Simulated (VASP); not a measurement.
A run of VASP 6.6.1 is set up as follows.

File INCAR:

```
PREC     = Accurate       # precision mode
ENCUT    = 500            # plane-wave cutoff, eV
EDIFF    = 1E-6           # SCF threshold, eV
ISMEAR   = 0              # smearing method
SIGMA    = 0.2            # smearing width, eV
LREAL    = False          # projectors in reciprocal space
LASPH    = True           # aspherical terms in the spheres
NELM     = 120            # most SCF steps
ALGO     = Normal         # electronic algorithm
ISIF     = 2              # what is computed and relaxed
LWAVE    = False          # write WAVECAR
LCHARG   = False          # write CHGCAR
GGA      = PE             # functional
NBANDS   = 26             # bands
GGA_COMPAT= False
```

File KPOINTS:

```
Automatic mesh
0
Gamma
  4 4 3
```

POSCAR

```
Si4IrPd
1.0
    5.3879581664      0.0000000000      0.0000000000
    0.0000000000      5.3879581664      0.0000000000
    0.0000000000      0.0000000000      4.9675932404
Si Pd Ir
4 1 1
Direct
    0.2991578282      0.0000000000      0.0000000000
    0.7008421718      0.0000000000      0.0000000000
    0.0000000000      0.2991578282      0.0000000000
    0.0000000000      0.7008421718      0.0000000000
    0.5000000000      0.5000000000      0.5000000000
    0.5000000000      0.5000000000      0.0000000000
```

Potentials or basis: VASP PAW PBE potentials, release 64 (Si, Pd, Ir).

The run is started by

```sh
$ cat potpaw_PBE.64/Si/POTCAR potpaw_PBE.64/Pd/POTCAR potpaw_PBE.64/Ir/POTCAR > POTCAR
$ mpirun -np 1 vasp_std > vasp.out
```

Problem. Estimate the largest force.

Solution. 0.005 eV/Å.

Problem. Estimate the band gap on the k mesh.

Solution. Zero (an odd number of electrons rules out a gap without spin polarisation).

Problem. What does it give for the pressure?

Solution. -0.3 GPa.

Forces in eV/Å, atoms in the order of the input:
```
Si  -0.005  0.000  0.000
Si   0.005  0.000  0.000
Si   0.000 -0.005  0.000
Si   0.000  0.005  0.000
Pd   0.000  0.000  0.000
Ir   0.000  0.000  0.000
```

Caveat: the k points lie up to 0.42 Å⁻¹ apart, too coarse for converged energies and pressures of a metal; spin-orbit coupling is left out, which moves the levels of the heavy elements; an odd number of electrons without spin polarisation forces a metal; a magnetic or distorted state may lie lower.

Timing: the PBE single point behind this (6 atoms in its input) took 49 s of wall time on one MPI rank of Intel Xeon 8481C. The host was shared with other jobs, which can slow a run.
